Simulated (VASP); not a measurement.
CuI:

```xyz
2
Lattice="0.0000 3.0120 2.9367 3.0120 0.0000 2.9367 3.0120 3.0120 0.0000" Properties=species:S:1:pos:R:3 pbc="T T T"
Cu    0.0000    0.0000    0.0000
I     1.5060    1.5060    1.4684
```

This cell differs from its parent crystal: uniaxial z strain -2.5%.

Base run:

- Program: VASP 6.6.1
- Functional: PBE
- Potentials or basis: VASP PAW PBE potentials, release 64 (Cu, I)
- Cutoff: 520 eV
- k mesh: 8 × 8 × 8
- Occupations: fermi-dirac, width 0.02 eV
- Spin: no spin polarisation

Its results: band gap on the k mesh 1.24 eV; pressure 2.3 GPa.

Question: The run is repeated on the same cell with these changes: functional from PBE to r2SCAN; occupations from fermi-dirac, width 0.02 eV to gaussian, width 0.01 eV. What comes out?

Answer: Band gap on the k mesh 1.72 eV; pressure 1.1 GPa.

Caveats: spin-orbit coupling is left out, which moves the levels of the heavy elements; the PAW data sets were made with another functional, which shifts forces and pressure a little (at least some runs).

Wall-clock times with 2 atoms in the input: PBE single point, 16 s; r2SCAN single point, 51 s. They ran on one MPI rank of Intel Xeon 6975P-C (Granite Rapids). Launch command: `mpirun -np 1 vasp_std > vasp.out`. Each time covers all that its run computed. The hosts were shared with other jobs, which can slow a run.
